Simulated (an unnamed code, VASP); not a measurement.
# Two plane-wave programs on YSe2

Contents of POSCAR:

```
YSe2
1.0
   -2.0425305596      2.8400859590      6.7923524585
    2.0425305596     -2.8400859590      6.7923524585
    2.0425305596      2.8400859590     -6.7923524585
Y Se
2 4
Direct
    0.8493213776      0.8493213776      0.0000000000
    0.1506786224      0.1506786224      0.0000000000
    0.7082268763      0.2082268763      0.5000000000
    0.2917731237      0.7917731237      0.5000000000
    0.7896608452      0.5000000000      0.2896608452
    0.2103391548      0.5000000000      0.7103391548
```

File INCAR.step1:

```
PREC = Accurate
ENCUT = 520
EDIFF = 1E-5
ISMEAR = 0
SIGMA = 0.01
LREAL = False
LASPH = True
NELM = 100
ALGO = Normal
ISIF = 2
LWAVE = True
LCHARG = False
NBANDS = 32
GGA = PE
KPAR = 4
```

Contents of INCAR.step2:

```
PREC = Accurate
ENCUT = 520
EDIFF = 1E-6
ISMEAR = 0
SIGMA = 0.01
LREAL = False
LASPH = True
NELM = 100
ALGO = Normal
ISIF = 2
LWAVE = False
LCHARG = False
GGA = PE
LHFCALC = True
HFSCREEN = 0.2079
PRECFOCK = Fast
NBANDS = 32
ISTART = 1
KPAR = 4
```

The input KPOINTS:

```
regular mesh
0
Gamma
  4 4 4
```

Input for the unnamed code:

```yaml
crystal:
  lattice:
    - [-2.0425305596, 2.840085959, 6.7923524585]
    - [2.0425305596, -2.840085959, 6.7923524585]
    - [2.0425305596, 2.840085959, -6.7923524585]
  atoms:
    - { symbol: "Y", position: [0.8493213776, 0.8493213776, 0.0] }
    - { symbol: "Y", position: [0.1506786224, 0.1506786224, 0.0] }
    - { symbol: Se, position: [0.7082268763, 0.2082268763, 0.5] }
    - { symbol: Se, position: [0.2917731237, 0.7917731237, 0.5] }
    - { symbol: Se, position: [0.7896608452, 0.5, 0.2896608452] }
    - { symbol: Se, position: [0.2103391548, 0.5, 0.7103391548] }
kpoints:
  mp_grid: { grid: [4, 4, 4] }
  band_path:
    path:
      - [0.0, 0.0, 0.0]
      - [0.5, 0.5, -0.5]
      - [0.2734048328, 0.7265951672, -0.2734048328]
      - [-0.2734048328, 0.2734048328, 0.2734048328]
      - [0.295251334, -0.295251334, 0.295251334]
      - [0.704748666, 0.295251334, -0.295251334]
      - [0.0, 0.5, 0.0]
      - [0.25, 0.25, 0.25]
      - [0.5, 0.0, 0.0]
      - [0.2362010672, -0.2362010672, 0.2362010672]
      - [0.247396, -0.25, 0.25]
    npoints: 1
hamiltonian:
  xc: hse06
scf:
  occupations: { method: fixed }
  n_extra_bands: 5
output:
  forces: true
  stress: true
  eigenvalues: true
```

Change from the starting cell: uniaxial_z strain +1.8%.

Alike in both runs: task single point; functional HSE06; k mesh 4 × 4 × 4; no spin polarisation.

```csv
,VASP,unnamed code
version,VASP 6.6.1,unnamed code
potentials or method,"VASP PAW PBE potentials, release 64 (Y_sv, Se)","plane waves, PAW"
plane-wave cutoff (eV),520,420
occupations,"gaussian, width 0.01 eV",fixed
valence electrons in the cell,46,86
```

```tsv
	VASP	unnamed code	unnamed code less VASP
gap on the k mesh at the Fermi level (eV)	1.07	1.06	-0.009
pressure (GPa)	-1.4	-1.2	+0.17
traceless stress, the component that is largest in VASP (GPa)	-0.63	-0.66	-0.025
rms of the force components (eV/Å)	0.054	0.044	-0.0101
```

Atom by atom the forces differ by 0.011 eV/Å (rms over components). VASP's potentials hold 46 valence electrons a cell and the unnamed code's 86, so a difference there can come from the potentials and not from the codes. The unnamed code's warnings: stress exchange threshold loose, stress scf threshold loose.

The k mesh is coarse, so the values compare programs but aren't converged.

How long it took:

|  | unnamed code | VASP |
| --- | --- | --- |
| wall time | 250 s | not given |
| run on | 4 threads | 4 cores (one MPI rank each) |
| processor | Arm Neoverse V1 | Intel Xeon 6975P-C (Granite Rapids) |
| launch command | `dft run input.yaml --threads 4 --pin off --max-ram 4608MiB --backend cpu --events-out ev --progress --plain --runs-dir out` | `mpirun -np 4 vasp_std > vasp.out` |

Each time is that of a single run on a shared host, so it is rough. A time includes anything else that the run computed. The unnamed code was a development build.
